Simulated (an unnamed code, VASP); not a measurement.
Two plane-wave programs on CdS

The input INCAR:

```
  ALGO = Normal
  EDIFF = 1E-6
  EDIFFG = -0.04
  ENCUT = 600
  GGA = PE
  IBRION = 2
  ISIF = 3
  ISMEAR = 0
  LASPH = T
  LCHARG = F
  LREAL = F
  LWAVE = F
  NELM = 100
  NSW = 90
  PREC = Accurate
  SIGMA = 0.1
```

File KPOINTS:

```
k-points
0
Gamma
  6 6 2
```

The input POSCAR:

```
CdS
1.0
    4.4792476300      0.0000000000      0.0000000000
   -2.2396238200      3.8791422400      0.0000000000
    0.0000000000      0.0000000000      9.6675359500
Cd S
3 3
Direct
    0.0000000000      0.0000000000      0.1744121300
    0.0000000000      0.0000000000      0.8255878700
    0.0000000000      0.0000000000      0.5000000000
    0.5000000000      0.0000000000      0.0000000000
    0.0000000000      0.5000000000      0.0000000000
    0.5000000000      0.5000000000      0.0000000000
```

Input for the unnamed code:

```yaml
crystal:
  lattice:
    - [4.47924763, 0.0, 0.0]
    - [-2.23962382, 3.87914224, 0.0]
    - [0.0, 0.0, 9.66753595]
  atoms:
    - { symbol: Cd, position: [0.0, 0.0, 0.17441213] }
    - { symbol: Cd, position: [0.0, 0.0, 0.82558787] }
    - { symbol: Cd, position: [0.0, 0.0, 0.5] }
    - { symbol: S, position: [0.5, 0.0, 0.0] }
    - { symbol: S, position: [0.0, 0.5, 0.0] }
    - { symbol: S, position: [0.5, 0.5, 0.0] }
basis:
  ecutwfc: 420
kpoints:
  mp_grid: { grid: [6, 6, 2] }
hamiltonian:
  xc: pbe
scf:
  occupations: { method: gaussian, width: 0.1 }
  lower_state_search: "off"
output:
  forces: true
  stress: true
  eigenvalues: true
relax:
  adjacent_minimum: "off"
  f_tol: 0.04
  max_steps: 70
  cell: { stress_tol: 0.4 }
```

Alike in both runs: task relaxation of cell and atoms; functional PBE; k mesh 6 × 6 × 2; occupations gaussian, width 0.1 eV; no spin polarisation.

|  | VASP | unnamed code |
| --- | --- | --- |
| version | VASP 6.6.1 | unnamed code |
| potentials or method | VASP PAW PBE potentials, release 64 (Cd, S), cutoff 600 eV | scalar-relativistic, plane waves, PAW |
| valence electrons in the cell | 54 | 78 |

```csv
,VASP,unnamed code,unnamed code less VASP
"gap on the k mesh at the Fermi level, each at its own relaxed structure (eV)",none,none,-
relaxed volume (Å³/atom),33.65,33.37,-0.284
relaxed length of the cell vector where the two differ most in proportion (Å),5.102,5.084,-0.0175
```

A gap of «none» marks a metal or a gap that the smearing closes. VASP's potentials hold 54 valence electrons a cell and the unnamed code's 78, so a difference there can come from the potentials and not from the codes.

Noted on VASP's run: the volume moved by over 15 %.

Cost of the runs:

- unnamed code: 98 s of wall time on 1 thread of an AMD EPYC (Zen 3), started by `dft run input.yaml --threads 1 --pin off --max-ram 2560MiB --backend cpu --events-out ev --progress --plain --runs-dir out`.

Each time is that of a single run on a shared host, so it is rough. The unnamed code's time covers its whole relaxation, of 7 steps. The unnamed code was a development build.
